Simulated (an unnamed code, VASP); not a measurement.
## GaN: VASP beside the unnamed code

The input INCAR:

```
PREC = Accurate ; ENCUT = 520
EDIFF = 1E-6 ; ISMEAR = 0
SIGMA = 0.04 ; LREAL = F
LASPH = T ; NELM = 120
ALGO = Normal ; ISIF = 2
LWAVE = F ; LCHARG = F
LDIPOL = T ; IDIPOL = 3
DIPOL = 0.5 0.5 0.642 ; GGA = PS
IVDW = 13 ; NBANDS = 16
GGA_COMPAT = F ; NELMDL = -8
```

File KPOINTS:

```
Automatic mesh
0
Gamma
  12 12 1
```

The input POSCAR:

```
GaN
1.0
    3.1513997413      0.0000000000      0.0000000000
   -1.5756998707      2.7291922334      0.0000000000
    0.0000000000      0.0000000000     21.3200000000
Ga N
1 1
Direct
    0.0000000000      0.0000000000      0.6410642913
    0.3333333333      0.6666666667      0.6428477662
```

Input for the unnamed code:

```yaml
crystal:
  lattice:
    - [3.1513997413, 0.0, 0.0]
    - [-1.5756998707, 2.7291922334, 0.0]
    - [0.0, 0.0, 21.32]
  atoms:
    - { symbol: Ga, position: [0.0, 0.0, 0.6410642913] }
    - { symbol: "N", position: [0.3333333333, 0.6666666667, 0.6428477662] }
basis:
  ecutwfc: 420
kpoints:
  mp_grid: { grid: [12, 12, 1] }
hamiltonian:
  xc: pbesol
  dispersion: d4
  pseudopotentials: { kind: paw, paw: { folder: soft_1 } }
scf:
  occupations: { method: gaussian, width: 0.04 }
  n_extra_bands: 6
  max_iter: 160
output:
  forces: true
  eigenvalues: true
  write_density: true
  write_potential: true
  elf: true
  volumetric_format: npy
efield:
  axis: 3
  dipole_correction: true
```

Alike in both runs: task single point; functional PBEsol; dispersion D4; k mesh 12 × 12 × 1; occupations gaussian, width 0.04 eV; no spin polarisation.

|  | VASP | unnamed code |
| --- | --- | --- |
| version | VASP 6.6.1 | unnamed code |
| potentials or method | VASP PAW PBE potentials, release 64 (Ga_d, N), cutoff 520 eV | scalar-relativistic, plane waves, PAW |
| valence electrons in the cell | 18 | 18 |

|  | VASP | unnamed code | unnamed code less VASP |
| --- | --- | --- | --- |
| gap on the k mesh at the Fermi level (eV) | 2.50 | 2.49 | -0.005 |
| least direct gap on the mesh (eV) | 2.67 | 2.66 | -0.012 |
| rms of the force components (eV/Å) | 0.080 | 0.077 | -0.0030 |

VASP's potentials were made for PBE, not for PBEsol, and the unnamed code warns of the same on its side. Atom by atom the forces differ by 0.003 eV/Å (rms over components). The unnamed code's warnings: xc potential rough in thin density.

Run times:

- unnamed code: 2.4 s of wall time on 2 threads of an Intel Xeon 6975P-C (Granite Rapids), started by `dft run input.yaml --threads 2 --pin off --max-ram 5120MiB --backend cpu --events-out ev --progress --plain --runs-dir out`.

Each run was timed once on a shared host, so it is rough. A time includes anything else that the run computed. The unnamed code was a development build. These times show the scale of the cost.
